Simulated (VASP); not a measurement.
# Ti2Al3Ru (P6/mmm) in VASP: single point with PBE

Aim: the single point of Ti2Al3Ru with PBE.

Program: VASP 6.6.1. These are calculated values, not measurements. Logs are shortened: lines on timing, memory, paths and dates and some standing lists are left out, and cuts for length are marked.

## Step 1: The cell of the first run

It takes space group P6/mmm (No. 191, hexagonal). The conventional cell has a = 4.062 Å, b = 4.062 Å, c = 7.564 Å, α = 90.00°, β = 90.00°, γ = 120.00°. Within 2.3 Å of Ti (site symmetry 6mm) lie 1 Al at 1.70 Å and 1 Ru at 2.08 Å. Al (site symmetry -6m2) has 3 Al at 2.35 Å and 3 Ru at 2.35 Å and 6 Ti at 3.14 Å within 3.2 Å. Within 2.3 Å of Al (site symmetry 6/mmm) lie 2 Ti at 1.70 Å. Ru (site symmetry 6/mmm) has 2 Ti at 2.08 Å and 6 Al at 2.35 Å within 2.8 Å.

The cell was generated, and may not be a known phase.

## Step 2: Single point, PBE

INCAR

```
SYSTEM = Ti2Al3Ru
PREC     = Accurate       ! precision mode
ENCUT    = 550            ! plane-wave cutoff, eV
EDIFF    = 1E-6           ! SCF threshold, eV
ISMEAR   = 0              ! smearing method
SIGMA    = 0.1            ! smearing width, eV
LREAL    = .FALSE.        ! projectors in reciprocal space
LASPH    = .TRUE.         ! aspherical terms in the spheres
NELM     = 300            ! most SCF steps
ALGO     = All            ! electronic algorithm
ISIF     = 2              ! what is computed and relaxed
LWAVE    = .FALSE.        ! write WAVECAR
LCHARG   = .FALSE.        ! write CHGCAR
GGA      = PE             ! functional
NBANDS   = 32             ! bands
GGA_COMPAT= .FALSE.      
ISEARCH  = 1            
KPAR     = 4
```

KPOINTS

```
regular mesh
0
G
  6 6 2
  0 0 0
```

POSCAR

```
Ti2Al3Ru
1.0
    4.0620661000      0.0000000000      0.0000000000
   -2.0310330500      3.5178524300      0.0000000000
    0.0000000000      0.0000000000      7.5640209500
Ti Al Ru
2 3 1
Direct
    0.0000000000      0.0000000000      0.7246367600
    0.0000000000      0.0000000000      0.2753632400
    0.3333333300      0.6666666700      0.0000000000
    0.6666666700      0.3333333300      0.0000000000
    0.0000000000      0.0000000000      0.5000000000
    0.0000000000      0.0000000000      0.0000000000
```

Potentials or basis: VASP PAW PBE potentials, release 64 (Ti_sv, Al, Ru_pv).

Launch:

```sh
$ cat potpaw_PBE.64/Ti_sv/POTCAR potpaw_PBE.64/Al/POTCAR potpaw_PBE.64/Ru_pv/POTCAR > POTCAR
$ mpirun -np 4 vasp_std > vasp.out
```

OUTCAR:

```text
SYSTEM = Ti2Al3Ru
   PREC = Accurate
   ENCUT = 550
   EDIFF = 1E-6
   ISMEAR = 0
   LREAL = .FALSE.
   LASPH = .TRUE.
   NELM = 300
   ISIF = 2
   GGA = PE

 ion  position               nearest neighbor table
   1  0.000  0.000  0.725-   5 1.70   6 2.08   3 3.14   4 3.14   3 3.14   4 3.14   4 3.14   3 3.14

   2  0.000  0.000  0.275-   5 1.70   6 2.08   3 3.14   4 3.14   3 3.14   4 3.14   4 3.14   3 3.14

   3  0.333  0.667  0.000-   4 2.35   6 2.35   4 2.35   6 2.35   6 2.35   4 2.35   1 3.14   2 3.14
                             1 3.14   2 3.14   1 3.14   2 3.14
   4  0.667  0.333  0.000-   3 2.35   6 2.35   3 2.35   6 2.35   6 2.35   3 2.35   1 3.14   2 3.14
                             2 3.14   1 3.14   2 3.14   1 3.14
   5  0.000  0.000  0.500-   1 1.70   2 1.70
   6  0.000  0.000  0.000-   1 2.08   2 2.08   3 2.35   4 2.35   3 2.35   4 2.35   4 2.35   3 2.35

  LATTYP: Found a hexagonal cell.
 ALAT       =     4.0620661000
 C/A-ratio  =     1.8621117342

  Lattice vectors:

 A1 = (   4.0620661000,   0.0000000000,   0.0000000000)
 A2 = (  -2.0310330500,   3.5178524300,   0.0000000000)
 A3 = (   0.0000000000,   0.0000000000,   7.5640209500)

Analysis of symmetry for initial positions (statically):
=====================================================================
 Subroutine PRICEL returns:
 Original cell was already a primitive cell.

 Routine SETGRP: Setting up the symmetry group for a
 hexagonal supercell.

 Subroutine GETGRP returns: Found 24 space group operations
 (whereof 24 operations were pure point group operations)
 out of a pool of 24 trial point group operations.

The static configuration has the point symmetry D_6h.

Analysis of symmetry for dynamics (positions and initial velocities):
=====================================================================
 Subroutine PRICEL returns:
 Original cell was already a primitive cell.

 Routine SETGRP: Setting up the symmetry group for a
 hexagonal supercell.

 Subroutine GETGRP returns: Found 24 space group operations
 (whereof 24 operations were pure point group operations)
 out of a pool of 24 trial point group operations.

The dynamic configuration has the point symmetry D_6h.

 Subroutine INISYM returns: Found 24 space group operations
 (whereof 24 operations are pure point group operations),
 and found     1 'primitive' translations

----------------------------------------------------------------------------------------

                                     Primitive cell

  volume of cell :     108.0880
[... 90 lines left out ...]
   IBRION =     -1    ionic relax: 0-MD 1-quasi-New 2-CG
   NFREE  =      0    steps in history (QN), initial steepest desc. (CG)
   ISIF   =      2    stress and relaxation
   ISYM   =      2    0-nonsym 1-usesym 2-fastsym
   POTIM  = 0.5000    time-step for ionic-motion
   TEBEG  =    0.0;   TEEND  =   0.0 temperature during run
   PSTRESS=    0.0 pullay stress
   NELECT =      47.0000    total number of electrons
   NUPDOWN=      -1.0000    fix difference up-down
   EMIN   =  10.00;   EMAX   =-10.00  energy-range for DOS
   EFERMI =   0.00;   METHOD = LEGACY
   ISMEAR =     0;   SIGMA  =   0.10  broadening in eV -4-tet -1-fermi 0-gaus
   EFERMI_NEDOS =   21; number of points for ismear=-14 and -15
   IALGO  =     58    algorithm
   IMIX   =      4    mixing-type and parameters
     AMIX     =   0.40;   BMIX     =  1.00
     AMIX_MAG =   1.60;   BMIX_MAG =  1.00
  volume/ion in A,a.u.               =      18.01       121.57
  Fermi-wavevector in a.u.,A,eV,Ry     =   1.240266  2.343764 20.929311  1.538261
  Thomas-Fermi vector in A             =   2.374714
   LORBIT       =      0    0 simple, 1 ext, 2 COOP (PROOUT), +10 PAW based schemes
   GGA     = PE    functional components
   LHFCALC =     F    Hartree Fock is set to
   AEXX    =    0.0000 exact exchange contribution
   IVDW    =     0    specifies the selected vdW correction
   LEPSILON=     F    determine dielectric tensor
   LRPA    =     F    only Hartree local field effects (RPA)
 non-spin polarized calculation
 Gauss-broadening in eV      SIGMA  =   0.10
  energy-cutoff  :      550.00
  volume of cell :      108.09
 maximum number of plane-waves:      3203
 NGX is ok and might be reduce to    32

 number of electron      47.0000000 magnetization

 Free energy of the ion-electron system (eV)
  ---------------------------------------------------
  ext. energy  EPLUGINS =         0.00000000
  ---------------------------------------------------
  free energy    TOTEN  =       -17.43364937 eV

  energy without entropy =      -17.39542662  energy(sigma->0) =      -17.41453800

 E-fermi :   7.1391     XC(G=0): -10.2248

 val. band max:        7.1127746212   @ k =   0.0000   0.0000   0.0000
 cond. band min:       7.1517774994   @ k =   0.5000   0.0000   0.0000
 fundamental gap:      0.0390028782
 Fermi energy:         7.1390564595

 k-point     1 :       0.0000    0.0000    0.0000
  band No.  band energies     occupation
      1     -49.9658      2.00000
      2     -49.9498      2.00000
      3     -36.8459      2.00000
      4     -36.1969      2.00000
      5     -36.1969      2.00000
      6     -26.9983      2.00000
[... 479 lines left out ...]
     31       9.9063      0.00000
     32      10.0825      0.00000

------------------------ aborting loop because EDIFF is reached ----------------------------------------

  FORCE on cell =-STRESS in cart. coord.  units (eV):
  Direction    XX          YY          ZZ          XY          YZ          ZX
  --------------------------------------------------------------------------------------
  -------------------------------------------------------------------------------------
  Total       18.1340623     18.1340623     80.5315885      0.0000000     -0.0000000      0.0000000
  in kB      268.7994403    268.7994396   1193.7118953      0.0000000     -0.0000000      0.0000000
  external PRESSURE =     577.1035918 kB  Pullay stress =       0.0000000 kB

 VOLUME and BASIS-vectors are now :
 -----------------------------------------------------------------------------
  energy-cutoff  :      550.00
  volume of cell :      108.09
      direct lattice vectors                 reciprocal lattice vectors
     4.062066100  0.000000000  0.000000000     0.246180140  0.142132170  0.000000000
    -2.031033050  3.517852430  0.000000000     0.000000000  0.284264340  0.000000000
     0.000000000  0.000000000  7.564020950     0.000000000  0.000000000  0.132204816

 POSITION                                       TOTAL-FORCE (eV/Angst)
 -----------------------------------------------------------------------------------
      0.00000      0.00000      5.48117         0.000000     -0.000000     16.097651
      0.00000      0.00000      2.08285        -0.000000      0.000000    -16.097651
     -0.00000      2.34523      0.00000        -0.000000     -0.000000      0.000000
      2.03103      1.17262      0.00000         0.000000      0.000000      0.000000
      0.00000      0.00000      3.78201         0.000000      0.000000      0.000000
      0.00000      0.00000      0.00000         0.000000      0.000000      0.000000
 -----------------------------------------------------------------------------------
    total drift:                                0.000000     -0.000000      0.000000

  FREE ENERGIE OF THE ION-ELECTRON SYSTEM (eV)
  ---------------------------------------------------
  free  energy   TOTEN  =       -17.4336493728 eV

  energy  without entropy=      -17.3954283580  energy(sigma->0) =      -17.41453887
```

Run time: 28 s. Hardware: 4 MPI ranks of Intel Xeon 6975P-C (Granite Rapids), shared host; peak memory 0.28 GiB.

What came out:

```yaml
Free_energy: -17.4336 eV
Pressure: 57.7 GPa
Largest_force: 16.098 eV/Å
Band_gap_on_the_k_mesh: zero (an odd number of electrons rules out a gap without spin polarisation)
```

Forces on the atoms (eV/Å):
```
Ti    0.000   0.000  16.098
Ti    0.000   0.000 -16.098
Al    0.000   0.000   0.000
Al    0.000   0.000   0.000
Al    0.000   0.000   0.000
Ru    0.000   0.000   0.000
```

Stress tensor (GPa, compression positive):
```
 26.88   0.00   0.00
  0.00  26.88   0.00
  0.00   0.00 119.37
```

Caveat: the k points lie up to 0.42 Å⁻¹ apart, too coarse for converged energies and pressures of a metal; atoms lie so close that the PAW spheres overlap strongly, which falsifies energies and pressures; forces of over 1 eV/Å act on the atoms, so gaps and moduli don't describe the material at rest.

The gap in the log of VASP goes by the Fermi energy; the results here count the filled bands.